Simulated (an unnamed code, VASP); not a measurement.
## Pd in VASP and in the unnamed code

```
Pd
1.0
     0.00000    2.64233    2.64233
     2.64233    0.00000    2.64233
     2.64233    2.64233    0.00000
Pd
2
Direct
  0.00000 0.00000 0.00000
  0.50000 0.50000 0.50000
```

Alike in both runs: functional RPBE; k mesh 11 × 11 × 11; occupations fermi-dirac, width 0.05 eV; collinear spin.

The unnamed code relaxed the structure, and its values are those at the end. VASP's run is a single point on that final structure, the one shown.

|  | VASP | unnamed code |
| --- | --- | --- |
| version | VASP 6.6.1 | unnamed code |
| potentials or method | VASP PAW PBE potentials, release 64 (Pd) | plane waves (420 eV) with PAW, scalar-relativistic |
| plane-wave cutoff (eV) | 520 | 420 |
| valence electrons in the cell | 20 | 36 |

|  | VASP | unnamed code | unnamed code less VASP |
| --- | --- | --- | --- |
| pressure (GPa) | -0.2 | 0.0 | +0.25 |
| net moment per atom (μB) | 0.00 | 0.00 | 0.000 |

VASP's potentials were made for PBE, not for RPBE. The functional is the same, so the differences come from potentials, cutoffs and numerics. VASP's potentials hold 20 valence electrons a cell and the unnamed code's 36, so a difference there can come from the potentials and not from the codes. The unnamed code's warnings: seeded moment not kept.
